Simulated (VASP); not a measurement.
# Ga2SnO4 (P-3m1) in VASP: single point with PBE

Aim: the single point of Ga2SnO4 with PBE.

All numbers are computed with VASP 6.6.1; they aren't measurements. Logs are shortened: lines on timing, memory, paths and dates and some standing lists are left out, and cuts for length are marked.

## Step 1: The cell of the first run

The typed cell holds 7 atoms: a = 6.178 Å, b = 6.178 Å, c = 4.188 Å, α = 90.00°, β = 90.00°, γ = 120.00°.

The cell was generated, and may not be a known phase.

## Step 2: Single point, PBE

Input file INCAR:

```
  PREC = Accurate
  ENCUT = 600
  EDIFF = 1E-6
  ISMEAR = 0
  SIGMA = 0.15
  LREAL = F
  LASPH = T
  NELM = 120
  ALGO = Normal
  ISIF = 2
  LWAVE = F
  LCHARG = F
  GGA = PE
  NBANDS = 41
  GGA_COMPAT = F
```

Input file KPOINTS:

```
regular mesh
0
Gamma
  3 3 3
```

Input file POSCAR:

```
Ga2SnO4
1.0
    6.1783490847     -0.0000000033      0.0000000000
   -3.0891745394      5.3506072624      0.0000000000
    0.0000000000      0.0000000000      4.1875702388
Ga Sn O
2 1 4
Direct
    0.3333333333      0.6666666667      0.5005888100
    0.6666666667      0.3333333333      0.4994111900
    0.0000000000      0.0000000000      0.5000000000
    0.5000000000      0.0000000000      0.5000000000
    0.0000000000      0.5000000000      0.5000000000
    0.5000000000      0.5000000000      0.5000000000
    0.0000000000      0.0000000000      0.0000000000
```

Potentials or basis: VASP PAW PBE potentials, release 64 (Ga_d, Sn_d, O).

Started as:

```bash
> cat potpaw_PBE.64/Ga_d/POTCAR potpaw_PBE.64/Sn_d/POTCAR potpaw_PBE.64/O/POTCAR > POTCAR
> mpirun -np 1 vasp_std > vasp.out
```

OUTCAR:

```text
PREC = Accurate
   ENCUT = 600
   EDIFF = 1E-6
   ISMEAR = 0
   LREAL = F
   LASPH = T
   NELM = 120
   ISIF = 2
   GGA = PE

 ion  position               nearest neighbor table
   1  0.333  0.667  0.501-   4 1.78   5 1.78   6 1.78
   2  0.667  0.333  0.499-   4 1.78   5 1.78   6 1.78
   3  0.000  0.000  0.500-   7 2.09   7 2.09
   4  0.500  0.000  0.500-   1 1.78   2 1.78
   5  0.000  0.500  0.500-   1 1.78   2 1.78
   6  0.500  0.500  0.500-   1 1.78   2 1.78
   7  0.000  0.000  0.000-   3 2.09   3 2.09

  LATTYP: Found a hexagonal cell.
 ALAT       =     6.1783490847
 C/A-ratio  =     0.6777814237

  Lattice vectors:

 A1 = (   6.1783490847,  -0.0000000033,   0.0000000000)
 A2 = (  -3.0891745394,   5.3506072624,   0.0000000000)
 A3 = (   0.0000000000,   0.0000000000,   4.1875702388)

Analysis of symmetry for initial positions (statically):
=====================================================================
 Subroutine PRICEL returns:
 Original cell was already a primitive cell.

 Routine SETGRP: Setting up the symmetry group for a
 hexagonal supercell.

 Subroutine GETGRP returns: Found 12 space group operations
 (whereof 12 operations were pure point group operations)
 out of a pool of 24 trial point group operations.

The static configuration has the point symmetry D_3d.

Analysis of symmetry for dynamics (positions and initial velocities):
=====================================================================
 Subroutine PRICEL returns:
 Original cell was already a primitive cell.

 Routine SETGRP: Setting up the symmetry group for a
 hexagonal supercell.

 Subroutine GETGRP returns: Found 12 space group operations
 (whereof 12 operations were pure point group operations)
 out of a pool of 24 trial point group operations.

The dynamic configuration has the point symmetry D_3d.

 Subroutine INISYM returns: Found 12 space group operations
 (whereof 12 operations are pure point group operations),
 and found     1 'primitive' translations

----------------------------------------------------------------------------------------

                                     Primitive cell

  volume of cell :     138.4324

  direct lattice vectors                    reciprocal lattice vectors
     6.178349085 -0.000000003  0.000000000     0.161855536  0.093447337  0.000000000
    -3.089174539  5.350607262  0.000000000     0.000000000  0.186894674  0.000000000
     0.000000000  0.000000000  4.187570239     0.000000000  0.000000000  0.238801965

  length of vectors
     6.178349085  6.178349085  4.187570239     0.186894674  0.186894674  0.238801965

  position of ions in fractional coordinates (direct lattice)
     0.333333333  0.666666667  0.500588810
     0.666666667  0.333333333  0.499411190
     0.000000000  0.000000000  0.500000000
     0.500000000  1.000000000  0.500000000
     0.000000000  0.500000000  0.500000000
     0.500000000  0.500000000  0.500000000
     0.000000000  0.000000000  0.000000000

  ion indices of the primitive-cell ions
   primitive index   ion index
                 1           1
                 2           2
                 3           3
                 4           4
                 5           5
                 6           6
                 7           7

----------------------------------------------------------------------------------------

 KPOINTS: regular mesh

Automatic generation of k-mesh.
 Grid dimensions read from file:
 generate k-points for:    3    3    3

 Generating k-lattice:

  Cartesian coordinates                     Fractional coordinates (reciprocal lattice)
     0.053951845  0.031149112  0.000000000     0.333333333  0.000000000  0.000000000
     0.000000000  0.062298225  0.000000000     0.000000000  0.333333333  0.000000000
     0.000000000  0.000000000  0.079600655     0.000000000  0.000000000  0.333333333

  Length of vectors
     0.062298225  0.062298225  0.079600655

  Shift w.r.t. Gamma in fractional coordinates (k-lattice)
     0.000000000  0.000000000  0.000000000

 Subroutine IBZKPT returns following result:
 ===========================================

 Found      7 irreducible k-points:

 Following reciprocal coordinates:
            Coordinates               Weight
  0.000000  0.000000  0.000000      1.000000
  0.333333  0.000000  0.000000      6.000000
  0.333333  0.333333  0.000000      2.000000
  0.000000  0.000000  0.333333      2.000000
  0.333333  0.000000  0.333333      6.000000
  0.000000  0.333333  0.333333      6.000000
  0.333333  0.333333  0.333333      4.000000
   k-points           NKPTS =      7   k-points in BZ     NKDIM =      7   number of bands    NBANDS=     41
   number of dos      NEDOS =    301   number of ions     NIONS =      7
   total plane-waves  NPLWV =  90000
   dimension x,y,z NGX =    50 NGY =   50 NGZ =   36
   dimension x,y,z NGXF=   100 NGYF=  100 NGZF=   72
   ions per type =               2   1   4
   NGX,Y,Z   is equivalent  to a cutoff of  13.45, 13.45, 14.29 a.u.
   NGXF,Y,Z  is equivalent  to a cutoff of  26.91, 26.91, 28.58 a.u.
 SYSTEM =  unknown system
   PREC   = accura    normal or accurate (medium, high low for compatibility)
   ISTART =      0    job   : 0-new  1-cont  2-samecut
   ICHARG =      2    charge: 1-file 2-atom 10-const
   ISPIN  =      1    spin polarized calculation?
   LNONCOLLINEAR =      F non collinear calculations
   LSORBIT =      F    spin-orbit coupling
   LASPH  =      T    aspherical Exc in radial PAW
   ENCUT  =  600.0 eV  44.10 Ry    6.64 a.u.  12.34 12.34  8.36*2*pi/ulx,y,z
   NELM   =    120;   NELMIN=  2; NELMDL= -5     # of ELM steps
   EDIFF  = 0.1E-05   stopping-criterion for ELM
   LREAL  =      F    real-space projection
   EDIFFG = 0.1E-04   stopping-criterion for IOM
   NSW    =      0    number of steps for IOM
   IBRION =     -1    ionic relax: 0-MD 1-quasi-New 2-CG
   NFREE  =      0    steps in history (QN), initial steepest desc. (CG)
   ISIF   =      2    stress and relaxation
   ISYM   =      2    0-nonsym 1-usesym 2-fastsym
   POTIM  = 0.5000    time-step for ionic-motion
   TEBEG  =    0.0;   TEEND  =   0.0 temperature during run
   PSTRESS=    0.0 pullay stress
   NELECT =      64.0000    total number of electrons
   NUPDOWN=      -1.0000    fix difference up-down
   EMIN   =  10.00;   EMAX   =-10.00  energy-range for DOS
   EFERMI =   0.00;   METHOD = LEGACY
   ISMEAR =     0;   SIGMA  =   0.15  broadening in eV -4-tet -1-fermi 0-gaus
   EFERMI_NEDOS =   21; number of points for ismear=-14 and -15
   IALGO  =     38    algorithm
   IMIX   =      4    mixing-type and parameters
     AMIX     =   0.40;   BMIX     =  1.00
     AMIX_MAG =   1.60;   BMIX_MAG =  1.00
  volume/ion in A,a.u.               =      19.78       133.46
  Fermi-wavevector in a.u.,A,eV,Ry     =   1.265870  2.392147 21.802325  1.602426
  Thomas-Fermi vector in A             =   2.399100
   LORBIT       =      0    0 simple, 1 ext, 2 COOP (PROOUT), +10 PAW based schemes
   GGA     = PE    functional components
   LHFCALC =     F    Hartree Fock is set to
   AEXX    =    0.0000 exact exchange contribution
   IVDW    =     0    specifies the selected vdW correction
   LEPSILON=     F    determine dielectric tensor
   LRPA    =     F    only Hartree local field effects (RPA)
 non-spin polarized calculation
 Gauss-broadening in eV      SIGMA  =   0.15
  energy-cutoff  :      600.00
  volume of cell :      138.43
 maximum number of plane-waves:      4628
 NGX is ok and might be reduce to    50

 number of electron      63.9999992 magnetization

 Free energy of the ion-electron system (eV)
  ---------------------------------------------------
  ext. energy  EPLUGINS =         0.00000000
  ---------------------------------------------------
  free energy    TOTEN  =       -36.52847796 eV

  energy without entropy =      -36.49947166  energy(sigma->0) =      -36.51397481

 E-fermi :   2.7762     XC(G=0):  -8.4993

 val. band max:        2.4955502412   @ k =   0.3333   0.0000   0.3333
 cond. band min:       2.8256557738   @ k =   0.3333   0.0000   0.0000
 fundamental gap:      0.3301055326
 Fermi energy:         2.7761592837

 k-point     1 :       0.0000    0.0000    0.0000
  band No.  band energies     occupation
      1     -19.1137      2.00000
      2     -18.9983      2.00000
      3     -18.9983      2.00000
      4     -18.7395      2.00000
      5     -18.7395      2.00000
      6     -17.6736      2.00000
[... 33 lines left out ...]
     40       8.6270      0.00000
     41       8.9342      0.00000

 k-point     2 :       0.3333    0.0000    0.0000
  band No.  band energies     occupation
      1     -19.1120      2.00000
      2     -18.9981      2.00000
      3     -18.9945      2.00000
      4     -18.7395      2.00000
      5     -18.7395      2.00000
      6     -17.5604      2.00000
[... 33 lines left out ...]
     40       9.1644      0.00000
     41       9.7230      0.00000

 k-point     3 :       0.3333    0.3333    0.0000
  band No.  band energies     occupation
      1     -19.1112      2.00000
      2     -18.9954      2.00000
      3     -18.9954      2.00000
      4     -18.7395      2.00000
      5     -18.7395      2.00000
      6     -17.3995      2.00000
[... 33 lines left out ...]
     40      10.4598      0.00000
     41      10.5053      0.00000

 k-point     4 :       0.0000    0.0000    0.3333
  band No.  band energies     occupation
      1     -18.9980      2.00000
      2     -18.9980      2.00000
      3     -18.8921      2.00000
      4     -18.7482      2.00000
      5     -18.7482      2.00000
      6     -17.6547      2.00000
[... 33 lines left out ...]
     40       8.3894      0.00000
     41       9.5219      0.00000

 k-point     5 :       0.3333    0.0000    0.3333
  band No.  band energies     occupation
      1     -18.9978      2.00000
      2     -18.9942      2.00000
      3     -18.8888      2.00000
      4     -18.7482      2.00000
      5     -18.7482      2.00000
      6     -17.5468      2.00000
[... 33 lines left out ...]
     40       9.5895      0.00000
     41      10.3061      0.00000

 k-point     6 :       0.0000    0.3333    0.3333
  band No.  band energies     occupation
      1     -18.9978      2.00000
      2     -18.9942      2.00000
      3     -18.8888      2.00000
      4     -18.7482      2.00000
      5     -18.7482      2.00000
      6     -17.5468      2.00000
[... 33 lines left out ...]
     40       9.5849      0.00000
     41      10.3353      0.00000

 k-point     7 :       0.3333    0.3333    0.3333
  band No.  band energies     occupation
      1     -18.9951      2.00000
      2     -18.9951      2.00000
      3     -18.8872      2.00000
      4     -18.7482      2.00000
      5     -18.7482      2.00000
      6     -17.3899      2.00000
[... 33 lines left out ...]
     40      10.4233      0.00000
     41      10.4233      0.00000

------------------------ aborting loop because EDIFF is reached ----------------------------------------

  FORCE on cell =-STRESS in cart. coord.  units (eV):
  Direction    XX          YY          ZZ          XY          YZ          ZX
  --------------------------------------------------------------------------------------
  -------------------------------------------------------------------------------------
  Total        0.5539174      0.5539174      0.0766316      0.0000000      0.0000000     -0.0000000
  in kB        6.4108843      6.4108843      0.8869132      0.0000000      0.0000000     -0.0000000
  external PRESSURE =       4.5695606 kB  Pullay stress =       0.0000000 kB

 VOLUME and BASIS-vectors are now :
 -----------------------------------------------------------------------------
  energy-cutoff  :      600.00
  volume of cell :      138.43
      direct lattice vectors                 reciprocal lattice vectors
     6.178349085 -0.000000003  0.000000000     0.161855536  0.093447337  0.000000000
    -3.089174539  5.350607262  0.000000000     0.000000000  0.186894674  0.000000000
     0.000000000  0.000000000  4.187570239     0.000000000  0.000000000  0.238801965

 POSITION                                       TOTAL-FORCE (eV/Angst)
 -----------------------------------------------------------------------------------
      0.00000      3.56707      2.09625        -0.000000      0.000000     -0.001969
      3.08917      1.78354      2.09132         0.000000     -0.000000      0.001969
      0.00000      0.00000      2.09379         0.000000      0.000000      0.000000
      3.08917     -0.00000      2.09379         0.000000      0.000000      0.000000
     -1.54459      2.67530      2.09379         0.000000      0.000000      0.000000
      1.54459      2.67530      2.09379         0.000000      0.000000      0.000000
      0.00000      0.00000      0.00000         0.000000      0.000000      0.000000
 -----------------------------------------------------------------------------------
    total drift:                                0.000000      0.000000      0.000000

  FREE ENERGIE OF THE ION-ELECTRON SYSTEM (eV)
  ---------------------------------------------------
  free  energy   TOTEN  =       -36.5284779575 eV

  energy  without entropy=      -36.4994716622  energy(sigma->0) =      -36.51397481
```

Wall time 91 s (1 thread of Intel Xeon 8481C, shared host); peak memory 0.3 GiB.

Results:

```
Free energy            : -36.5285 eV
Pressure               : 0.5 GPa
Band gap on the k mesh : zero (bands 32 and 33 overlap by 1.08 eV)
```

Levels at points of the mesh, in eV from the Fermi level:
| k point | band 29 | band 30 | band 31 | band 32 | band 33 | band 34 | band 35 | band 36 |
| --- | --- | --- | --- | --- | --- | --- | --- | --- |
| (0.00, 0.00, 0.00) | -3.48 | -3.39 | -2.33 | -2.33 | -1.02 | 3.58 | 3.60 | 3.60 |

Caveat: the k points lie up to 0.50 Å⁻¹ apart, too coarse for converged energies and pressures of a metal; spin-orbit coupling is left out, which moves the levels of the heavy elements.

The gap in the log of VASP goes by the Fermi energy; the results here count the filled bands.